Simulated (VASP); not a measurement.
# BP in VASP: notebook, part 2 of 2

VASP 6.6.1. The steps go on from the part before.

### Step 3. Single point, PBE

INCAR

```
SYSTEM = BP
  ALGO = Normal
  DIPOL = 0.5 0.5 0.500
  EDIFF = 1E-6
  ENCUT = 420
  GGA = PE
  GGA_COMPAT = .FALSE.
  IDIPOL = 3
  ISIF = 2
  ISMEAR = 0
  LASPH = .TRUE.
  LCHARG = .FALSE.
  LDIPOL = .TRUE.
  LREAL = .FALSE.
  LWAVE = .FALSE.
  NBANDS = 11
  NELM = 120
  NELMDL = -8
  PREC = Accurate
  SIGMA = 0.02
```

KPOINTS

```
k-points
0
G
  12 12 1
  0 0 0
```

POSCAR

```
BP
1.0
    3.0350000000      0.0000000000      0.0000000000
   -1.5175000000      2.6283871005      0.0000000000
    0.0000000000      0.0000000000     28.0000000000
B P
1 1
Direct
    0.3333333333      0.6666666667      0.5076607143
    0.6666666667      0.3333333333      0.4923392857
```

Potentials or basis: VASP PAW PBE potentials, release 64 (B, P).

Command:

```
$ cat potpaw_PBE.64/B/POTCAR potpaw_PBE.64/P/POTCAR > POTCAR
$ mpirun -np 1 vasp_std > vasp.out
```

Wall time 1.8 min (1 thread of Intel Xeon 8259CL, shared host); peak memory 0.27 GiB.

It converged, with:

```
Free energy            : -11.6500 eV
Largest force          : 0.999 eV/Å
Band gap on the k mesh : 1.13 eV
```

Forces on the atoms (eV/Å):
```
B    0.000  0.000 -0.999
P    0.000  0.000  0.999
```

Levels at points of the mesh, in eV from the valence-band top:
```
           k point  band 1  band 2  band 3  band 4  band 5  band 6  band 7  band 8  band 9
(0.00, 0.00, 0.00)  -14.02   -4.52   -0.47   -0.47    2.87    4.82    5.06    5.48    5.53
(0.50, 0.00, 0.00)  -10.59   -8.32   -2.83   -1.02    1.34    3.96    8.03    8.84   10.09
```

### Step 4. Single point, PBE

INCAR

```
PREC     = Accurate       # precision mode
ENCUT    = 420            # plane-wave cutoff, eV
EDIFF    = 1E-6           # SCF threshold, eV
ISMEAR   = 0              # smearing method
SIGMA    = 0.02           # smearing width, eV
LREAL    = F              # projectors in reciprocal space
LASPH    = T              # aspherical terms in the spheres
NELM     = 120            # most SCF steps
ALGO     = Normal         # electronic algorithm
ISIF     = 2              # what is computed and relaxed
LWAVE    = F              # write WAVECAR
LCHARG   = T              # write CHGCAR
LDIPOL   = T            
IDIPOL   = 3            
DIPOL    = 0.5 0.5 0.500
GGA      = PE             # functional
LELF     = T              # ELF
LVHAR    = T            
LVACPOTAV= T            
NBANDS   = 11             # bands
GGA_COMPAT= F            
NELMDL   = -8
```

KPOINTS

```
regular mesh
0
Gamma
  12 12 1
```

POSCAR

```
BP
1.0
    3.0350000000      0.0000000000      0.0000000000
   -1.5175000000      2.6283871005      0.0000000000
    0.0000000000      0.0000000000     28.0000000000
B P
1 1
Direct
    0.3333333333      0.6666666667      0.5127500000
    0.6666666667      0.3333333333      0.4872500000
```

Command:

```
$ cat potpaw_PBE.64/B/POTCAR potpaw_PBE.64/P/POTCAR > POTCAR
$ mpirun -np 1 vasp_std > vasp.out
```

Wall time 2 min (1 thread of Intel Xeon 8259CL, shared host); peak memory 0.26 GiB.

The run converged. Its results:

```
Free energy            : -11.0850 eV
Largest force          : 3.207 eV/Å
Band gap on the k mesh : 0.24 eV (least direct gap 1.02 eV)
```

Forces in eV/Å, atoms in the order of the input:
```
B    0.000  0.000 -3.207
P    0.000  0.000  3.207
```

Levels at points of the mesh, in eV from the valence-band top:
| k point | band 1 | band 2 | band 3 | band 4 | band 5 | band 6 | band 7 | band 8 |
| --- | --- | --- | --- | --- | --- | --- | --- | --- |
| (0.00, 0.00, 0.00) | -14.20 | -5.29 | 0.00 | 0.00 | 1.02 | 3.83 | 4.11 | 4.46 |
| (0.50, 0.00, 0.00) | -10.67 | -8.40 | -2.47 | -1.94 | 0.24 | 3.62 | 6.20 | 7.78 |

Caveat: semilocal functionals underestimate gaps, and a narrow one can read as zero.

### Step 5. Single point, PBE

INCAR

```
SYSTEM = BP
ALGO = Normal
DIPOL = 0.5 0.5 0.500
EDIFF = 1E-6
ENCUT = 420
GGA = PE
GGA_COMPAT = .FALSE.
IDIPOL = 3
ISIF = 2
ISMEAR = 0
LASPH = .TRUE.
LCHARG = .FALSE.
LDIPOL = .TRUE.
LREAL = .FALSE.
LWAVE = .FALSE.
NBANDS = 11
NELM = 120
NELMDL = -8
PREC = Accurate
SIGMA = 0.02
```

KPOINTS

```
k-points
0
G
  12 12 1
  0 0 0
```

POSCAR

```
BP
1.0
    3.0350000000      0.0000000000      0.0000000000
   -1.5175000000      2.6283871005      0.0000000000
    0.0000000000      0.0000000000     28.0000000000
B P
1 1
Direct
    0.3333333333      0.6666666667      0.5178571429
    0.6666666667      0.3333333333      0.4821428571
```

Potentials or basis: VASP PAW PBE potentials, release 64 (B, P).

Command:

```
$ cat potpaw_PBE.64/B/POTCAR potpaw_PBE.64/P/POTCAR > POTCAR
$ mpirun -np 1 vasp_std > vasp.out
```

OUTCAR:

```text
SYSTEM = BP
   EDIFF = 1E-6
   ENCUT = 420
   GGA = PE
   ISIF = 2
   ISMEAR = 0
   LASPH = .TRUE.
   LREAL = .FALSE.
   NELM = 120
   NELMDL = -8
   PREC = Accurate

 ion  position               nearest neighbor table
   1  0.333  0.667  0.518-   2 2.02   2 2.02   2 2.02
   2  0.667  0.333  0.482-   1 2.02   1 2.02   1 2.02

  LATTYP: Found a hexagonal cell.
 ALAT       =     3.0350000000
 C/A-ratio  =     9.2257001647

  Lattice vectors:

[... 451 lines left out ...]
 vacuum level on the upper side and lower side of the slab       (xc-potential included)        -0.070         0.054

  FORCE on cell =-STRESS in cart. coord.  units (eV):
  Direction    XX          YY          ZZ          XY          YZ          ZX
  --------------------------------------------------------------------------------------
  -------------------------------------------------------------------------------------
  Total        0.4292373      0.4292373     -3.8614379      0.0000000      0.0000000      0.0000000
  in kB        3.0789453      3.0789453    -27.6983299      0.0000000      0.0000000      0.0000000
  external PRESSURE =      -7.1801464 kB  Pullay stress =       0.0000000 kB

 VOLUME and BASIS-vectors are now :
 -----------------------------------------------------------------------------
  energy-cutoff  :      420.00
  volume of cell :      223.36
      direct lattice vectors                 reciprocal lattice vectors
     3.035000000  0.000000000  0.000000000     0.329489292  0.190230731  0.000000000
    -1.517500000  2.628387100  0.000000000     0.000000000  0.380461462  0.000000000
     0.000000000  0.000000000 28.000000000     0.000000000  0.000000000  0.035714286

 POSITION                                       TOTAL-FORCE (eV/Angst)
 -----------------------------------------------------------------------------------
     -0.00000      1.75226     14.50000        -0.000000      0.000000     -3.857857
      1.51750      0.87613     13.50000         0.000000      0.000000      3.857857
 -----------------------------------------------------------------------------------
    total drift:                                0.000000      0.000000      0.000154

  FREE ENERGIE OF THE ION-ELECTRON SYSTEM (eV)
  ---------------------------------------------------
  free  energy   TOTEN  =        -9.9414570709 eV

  energy  without entropy=       -9.9408004858  energy(sigma->0) =       -9.94112878

 vacuum level on the upper side and lower side of the slab         1.180         1.306
```

OSZICAR:

```text
N       E                     dE             d eps       ncg     rms          rms(c)
DAV:   1     0.434828503387E+02    0.43483E+02   -0.22543E+03   418   0.400E+02
DAV:   2    -0.707332453302E+01   -0.50556E+02   -0.45984E+02   664   0.811E+01
DAV:   3    -0.106865771860E+02   -0.36133E+01   -0.35879E+01   589   0.293E+01
[... 18 lines left out ...]
DAV:  22    -0.994142752386E+01   -0.41760E-04   -0.92978E-06   562   0.862E-03    0.199E-03
DAV:  23    -0.994144555419E+01   -0.18030E-04   -0.26030E-06   555   0.423E-03    0.130E-03
DAV:  24    -0.994145103247E+01   -0.54783E-05   -0.13739E-07   575   0.118E-03    0.787E-04
DAV:  25    -0.994145652412E+01   -0.54917E-05   -0.34117E-07   524   0.115E-03    0.403E-04
DAV:  26    -0.994145707090E+01   -0.54678E-06   -0.98452E-09   588   0.372E-04
   1 F= -.99414571E+01 E0= -.99411288E+01  d E =-.656585E-03
```

stdout:

```text
POSCAR found type information on POSCAR B P
 POSCAR found :  2 types and       2 ions
 scaLAPACK will be used
 LDA part: xc-table for (Slater+PW92), standard interpolation
 POSCAR, INCAR and KPOINTS ok, starting setup
 FFT: planning ... GRIDC
 FFT: planning ... GRID_SOFT
 FFT: planning ... GRID
 WAVECAR not read
 entering main loop
```

It took 1.9 min on 1 thread of Intel Xeon 8259CL, shared host; peak memory 0.26 GiB.

Results:

* Free energy: -9.9415 eV
* Largest force: 3.858 eV/Å
* Band gap on the k mesh: zero (bands 4 and 5 overlap by 1.21 eV)

Forces on the atoms (eV/Å):
```
B    0.000  0.000 -3.858
P    0.000  0.000  3.858
```

Levels at points of the mesh, in eV from the Fermi level:
| k point | band 2 | band 3 | band 4 | band 5 | band 6 | band 7 |
| --- | --- | --- | --- | --- | --- | --- |
| (0.00, 0.00, 0.00) | -5.60 | -0.03 | 0.96 | 0.96 | 3.96 | 4.26 |
| (0.50, 0.00, 0.00) | -7.92 | -2.32 | -1.59 | -0.25 | 3.57 | 5.05 |

### Step 6. The runs side by side

| cell | gap on the mesh (eV) | largest force (eV/Å) |
| --- | --- | --- |
| as given, atomic positions A | 0.75 | 0.17 |
| as given, atomic positions B | 1.13 | 1.00 |
| as given, atomic positions C | 0.24 | 3.21 |
| as given, atomic positions D | none | 3.86 |

Alike in all rows: task single point; level PBE; potentials or basis VASP PAW PBE potentials, release 64 (B, P); no spin polarisation; k mesh 12 × 12 × 1; cutoff (eV) 420; smearing gaussian 0.02 eV.

Caveats: semilocal functionals underestimate gaps, and a narrow one can read as zero (at least some runs).

Absolute energies hang on the potentials; compare differences alone.
